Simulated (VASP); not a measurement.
# KBr (Pmm2) in VASP: single point with PBE

Aim: the single point of KBr with PBE.

All numbers are computed with VASP 6.6.1; they aren't measurements. Logs are shortened: lines on timing, memory, paths and dates and some standing lists are left out, and cuts for length are marked.

### Step 1. The cell of the first run

The typed cell holds 2 atoms: a = 4.862 Å, b = 4.536 Å, c = 4.574 Å, α = 90.00°, β = 90.00°, γ = 90.00°.

The cell was generated, and may not be a known phase.

### Step 2. Single point, PBE

Input file INCAR:

```
  PREC = Accurate
  ENCUT = 500
  EDIFF = 1E-6
  ISMEAR = 0
  SIGMA = 0.15
  LREAL = False
  LASPH = True
  NELM = 120
  ALGO = Normal
  ISIF = 2
  LWAVE = False
  LCHARG = False
  GGA = PE
  NBANDS = 15
  GGA_COMPAT = False
```

Input file KPOINTS:

```
regular mesh
0
Gamma
  4 3 4
```

Input file POSCAR:

```
KBr
1.0
    4.8616202802      0.0000000000      0.0000000000
    0.0000000000      4.5362348279      0.0000000000
    0.0000000000      0.0000000000      4.5737833481
K Br
1 1
Direct
    0.0000000000      0.0000000000      0.1251943286
    0.0000000000      0.5000000000      0.6248056714
```

Potentials or basis: VASP PAW PBE potentials, release 64 (K_sv, Br).

Launch:

```
$ cat potpaw_PBE.64/K_sv/POTCAR potpaw_PBE.64/Br/POTCAR > POTCAR
$ mpirun -np 1 vasp_std > vasp.out
```

OUTCAR:

```text
PREC = Accurate
   ENCUT = 500
   EDIFF = 1E-6
   ISMEAR = 0
   LREAL = False
   LASPH = True
   NELM = 120
   ISIF = 2
   GGA = PE

 ion  position               nearest neighbor table
   1  0.000  0.000  0.125-   2 3.22   2 3.22   2 3.22   2 3.22
   2  0.000  0.500  0.625-   1 3.22   1 3.22   1 3.22   1 3.22

  LATTYP: Found a simple orthorhombic cell.
 ALAT       =     4.5362348279
 B/A-ratio  =     1.0082774639
 C/A-ratio  =     1.0717302928

  Lattice vectors:

 A1 = (   0.0000000000,   4.5362348279,   0.0000000000)
 A2 = (   0.0000000000,   0.0000000000,   4.5737833481)
 A3 = (   4.8616202802,   0.0000000000,   0.0000000000)

Analysis of symmetry for initial positions (statically):
=====================================================================
 Subroutine PRICEL returns:
 Original cell was already a primitive cell.

 Routine SETGRP: Setting up the symmetry group for a
 simple orthorhombic supercell.

 Subroutine GETGRP returns: Found  4 space group operations
 (whereof  4 operations were pure point group operations)
 out of a pool of  8 trial point group operations.

The static configuration has the point symmetry C_2v.

Analysis of symmetry for dynamics (positions and initial velocities):
=====================================================================
 Subroutine PRICEL returns:
 Original cell was already a primitive cell.

 Routine SETGRP: Setting up the symmetry group for a
 simple orthorhombic supercell.

 Subroutine GETGRP returns: Found  4 space group operations
 (whereof  4 operations were pure point group operations)
 out of a pool of  8 trial point group operations.

The dynamic configuration has the point symmetry C_2v.

 Subroutine INISYM returns: Found  4 space group operations
 (whereof  4 operations are pure point group operations),
 and found     1 'primitive' translations

----------------------------------------------------------------------------------------

                                     Primitive cell

  volume of cell :     100.8677

  direct lattice vectors                    reciprocal lattice vectors
     4.861620280  0.000000000  0.000000000     0.205692741  0.000000000  0.000000000
     0.000000000  4.536234828  0.000000000     0.000000000  0.220447141  0.000000000
     0.000000000  0.000000000  4.573783348     0.000000000  0.000000000  0.218637378

  length of vectors
     4.861620280  4.536234828  4.573783348     0.205692741  0.220447141  0.218637378

  position of ions in fractional coordinates (direct lattice)
     0.000000000  0.000000000  0.125194329
     0.000000000  0.500000000  0.624805671

  ion indices of the primitive-cell ions
   primitive index   ion index
                 1           1
                 2           2

----------------------------------------------------------------------------------------

 KPOINTS: regular mesh

Automatic generation of k-mesh.
 Grid dimensions read from file:
 generate k-points for:    4    3    4

 Generating k-lattice:

  Cartesian coordinates                     Fractional coordinates (reciprocal lattice)
     0.051423185  0.000000000  0.000000000     0.250000000  0.000000000  0.000000000
     0.000000000  0.073482380  0.000000000     0.000000000  0.333333333  0.000000000
     0.000000000  0.000000000  0.054659345     0.000000000  0.000000000  0.250000000

  Length of vectors
     0.051423185  0.073482380  0.054659345

  Shift w.r.t. Gamma in fractional coordinates (k-lattice)
     0.000000000  0.000000000  0.000000000

 Subroutine IBZKPT returns following result:
 ===========================================

 Found     18 irreducible k-points:

 Following reciprocal coordinates:
            Coordinates               Weight
  0.000000  0.000000  0.000000      1.000000
  0.250000  0.000000  0.000000      2.000000
  0.500000  0.000000  0.000000      1.000000
  0.000000  0.333333  0.000000      2.000000
  0.250000  0.333333  0.000000      4.000000
  0.500000  0.333333  0.000000      2.000000
[... 10 lines left out ...]
  0.250000  0.333333  0.500000      4.000000
  0.500000  0.333333  0.500000      2.000000
   k-points           NKPTS =     18   k-points in BZ     NKDIM =     18   number of bands    NBANDS=     15
   number of dos      NEDOS =    301   number of ions     NIONS =      2
   total plane-waves  NPLWV =  46656
   dimension x,y,z NGX =    36 NGY =   36 NGZ =   36
   dimension x,y,z NGXF=    72 NGYF=   72 NGZF=   72
   ions per type =               1   1
   NGX,Y,Z   is equivalent  to a cutoff of  12.31, 13.19, 13.09 a.u.
   NGXF,Y,Z  is equivalent  to a cutoff of  24.62, 26.39, 26.17 a.u.
 SYSTEM =  unknown system
   PREC   = accura    normal or accurate (medium, high low for compatibility)
   ISTART =      0    job   : 0-new  1-cont  2-samecut
   ICHARG =      2    charge: 1-file 2-atom 10-const
   ISPIN  =      1    spin polarized calculation?
   LNONCOLLINEAR =      F non collinear calculations
   LSORBIT =      F    spin-orbit coupling
   LASPH  =      T    aspherical Exc in radial PAW
   ENCUT  =  500.0 eV  36.75 Ry    6.06 a.u.   8.86  8.27  8.34*2*pi/ulx,y,z
   NELM   =    120;   NELMIN=  2; NELMDL= -5     # of ELM steps
   EDIFF  = 0.1E-05   stopping-criterion for ELM
   LREAL  =      F    real-space projection
   EDIFFG = 0.1E-04   stopping-criterion for IOM
   NSW    =      0    number of steps for IOM
   IBRION =     -1    ionic relax: 0-MD 1-quasi-New 2-CG
   NFREE  =      0    steps in history (QN), initial steepest desc. (CG)
   ISIF   =      2    stress and relaxation
   ISYM   =      2    0-nonsym 1-usesym 2-fastsym
   POTIM  = 0.5000    time-step for ionic-motion
   TEBEG  =    0.0;   TEEND  =   0.0 temperature during run
   PSTRESS=    0.0 pullay stress
   NELECT =      16.0000    total number of electrons
   NUPDOWN=      -1.0000    fix difference up-down
   EMIN   =  10.00;   EMAX   =-10.00  energy-range for DOS
   EFERMI =   0.00;   METHOD = LEGACY
   ISMEAR =     0;   SIGMA  =   0.15  broadening in eV -4-tet -1-fermi 0-gaus
   EFERMI_NEDOS =   21; number of points for ismear=-14 and -15
   IALGO  =     38    algorithm
   IMIX   =      4    mixing-type and parameters
     AMIX     =   0.40;   BMIX     =  1.00
     AMIX_MAG =   1.60;   BMIX_MAG =  1.00
  volume/ion in A,a.u.               =      50.43       340.34
  Fermi-wavevector in a.u.,A,eV,Ry     =   0.886198  1.674671 10.685294  0.785347
  Thomas-Fermi vector in A             =   2.007332
   LORBIT       =      0    0 simple, 1 ext, 2 COOP (PROOUT), +10 PAW based schemes
   GGA     = PE    functional components
   LHFCALC =     F    Hartree Fock is set to
   AEXX    =    0.0000 exact exchange contribution
   IVDW    =     0    specifies the selected vdW correction
   LEPSILON=     F    determine dielectric tensor
   LRPA    =     F    only Hartree local field effects (RPA)
 non-spin polarized calculation
 Gauss-broadening in eV      SIGMA  =   0.15
  energy-cutoff  :      500.00
  volume of cell :      100.87
 maximum number of plane-waves:      2581
 NGX is ok and might be reduce to    36

 number of electron      15.9999999 magnetization

 Free energy of the ion-electron system (eV)
  ---------------------------------------------------
  ext. energy  EPLUGINS =         0.00000000
  ---------------------------------------------------
  free energy    TOTEN  =        -5.89528222 eV

  energy without entropy =       -5.89528222  energy(sigma->0) =       -5.89528222

 E-fermi :  -1.9152     XC(G=0):  -5.9393

 val. band max:       -2.6021572190   @ k =   0.0000   0.3333   0.5000
 cond. band min:       0.9830359466   @ k =   0.0000   0.0000   0.0000
 fundamental gap:      3.5851931656
 Fermi energy:        -1.9152441533

 k-point     1 :       0.0000    0.0000    0.0000
  band No.  band energies     occupation
      1     -31.1004      2.00000
      2     -14.8832      2.00000
      3     -14.6794      2.00000
      4     -14.5419      2.00000
      5     -14.5411      2.00000
      6      -2.8323      2.00000
      7      -2.8041      2.00000
      8      -2.7295      2.00000
      9       0.9830      0.00000
     10       3.4076      0.00000
     11       4.8326      0.00000
     12       5.8265      0.00000
     13       6.4181      0.00000
     14       6.4595      0.00000
     15       7.0611      0.00000

 k-point     2 :       0.2500    0.0000    0.0000
  band No.  band energies     occupation
      1     -31.1001      2.00000
      2     -14.8738      2.00000
      3     -14.6910      2.00000
      4     -14.5409      2.00000
      5     -14.5402      2.00000
      6      -3.0117      2.00000
      7      -2.8119      2.00000
      8      -2.7841      2.00000
      9       1.7291      0.00000
     10       3.5403      0.00000
     11       4.5678      0.00000
     12       5.7952      0.00000
     13       5.8534      0.00000
     14       5.8642      0.00000
     15       7.1369      0.00000

 k-point     3 :       0.5000    0.0000    0.0000
  band No.  band energies     occupation
      1     -31.0997      2.00000
      2     -14.8643      2.00000
      3     -14.7028      2.00000
      4     -14.5400      2.00000
      5     -14.5392      2.00000
      6      -3.2476      2.00000
      7      -2.7912      2.00000
      8      -2.7638      2.00000
      9       3.2134      0.00000
     10       3.3981      0.00000
     11       3.6931      0.00000
     12       5.3777      0.00000
     13       5.4428      0.00000
     14       5.9028      0.00000
     15       6.7148      0.00000
[... 235 lines left out ...]
 k-point    17 :       0.2500    0.3333    0.5000
  band No.  band energies     occupation
      1     -31.0957      2.00000
      2     -14.9988      2.00000
      3     -14.6816      2.00000
      4     -14.5813      2.00000
      5     -14.3923      2.00000
      6      -3.4018      2.00000
      7      -3.2276      2.00000
      8      -2.8104      2.00000
      9       3.3717      0.00000
     10       4.0310      0.00000
     11       4.5196      0.00000
     12       5.8069      0.00000
     13       6.3855      0.00000
     14       6.9528      0.00000
     15       7.1964      0.00000

 k-point    18 :       0.5000    0.3333    0.5000
  band No.  band energies     occupation
      1     -31.0953      2.00000
      2     -14.9921      2.00000
      3     -14.6924      2.00000
      4     -14.5802      2.00000
      5     -14.3894      2.00000
      6      -3.3589      2.00000
      7      -3.1922      2.00000
      8      -3.0004      2.00000
      9       3.2581      0.00000
     10       3.6245      0.00000
     11       5.3877      0.00000
     12       5.6377      0.00000
     13       6.3038      0.00000
     14       7.0425      0.00000
     15       7.2180      0.00000

------------------------ aborting loop because EDIFF is reached ----------------------------------------

  FORCE on cell =-STRESS in cart. coord.  units (eV):
  Direction    XX          YY          ZZ          XY          YZ          ZX
  --------------------------------------------------------------------------------------
  -------------------------------------------------------------------------------------
  Total        0.2891704      0.0233953     -0.0789573      0.0000000      0.0000000      0.0000000
  in kB        4.5931666      0.3716091     -1.2541530      0.0000000      0.0000000      0.0000000
  external PRESSURE =       1.2368742 kB  Pullay stress =       0.0000000 kB

 VOLUME and BASIS-vectors are now :
 -----------------------------------------------------------------------------
  energy-cutoff  :      500.00
  volume of cell :      100.87
      direct lattice vectors                 reciprocal lattice vectors
     4.861620280  0.000000000  0.000000000     0.205692741  0.000000000  0.000000000
     0.000000000  4.536234828  0.000000000     0.000000000  0.220447141  0.000000000
     0.000000000  0.000000000  4.573783348     0.000000000  0.000000000  0.218637378

 POSITION                                       TOTAL-FORCE (eV/Angst)
 -----------------------------------------------------------------------------------
      0.00000      0.00000      0.57261         0.000000      0.000000     -0.002964
      0.00000      2.26812      2.85773         0.000000      0.000000      0.002964
 -----------------------------------------------------------------------------------
    total drift:                                0.000000      0.000000      0.000004

  FREE ENERGIE OF THE ION-ELECTRON SYSTEM (eV)
  ---------------------------------------------------
  free  energy   TOTEN  =        -5.8952822164 eV

  energy  without entropy=       -5.8952822164  energy(sigma->0) =       -5.89528222
```

It took 24 s on 1 thread of Intel Xeon 6975P-C (Granite Rapids), shared host; peak memory 0.21 GiB.

What came out:

- Free energy: -5.8953 eV
- Pressure: 0.1 GPa
- Band gap on the k mesh: 3.59 eV (least direct gap 3.71 eV)

Forces in eV/Å, atoms in the order of the input:
```
K    0.000  0.000 -0.003
Br   0.000  0.000  0.003
```

Stress tensor (GPa, compression positive):
```
 0.46  0.00  0.00
 0.00  0.04  0.00
 0.00  0.00 -0.13
```

Levels at points of the mesh, in eV from the valence-band top:
```csv
k point,band 6,band 7,band 8,band 9,band 10,band 11
"(0.00, 0.00, 0.00)",-0.23,-0.20,-0.13,3.59,6.01,7.43
"(0.50, 0.00, 0.00)",-0.65,-0.19,-0.16,5.82,6.00,6.30
"(0.00, 0.00, 0.50)",-1.18,-0.43,-0.09,5.51,5.90,8.84
"(0.50, 0.00, 0.50)",-1.08,-0.54,-0.39,5.67,7.18,7.89
```

Caveat: the k points lie up to 0.46 Å⁻¹ apart.
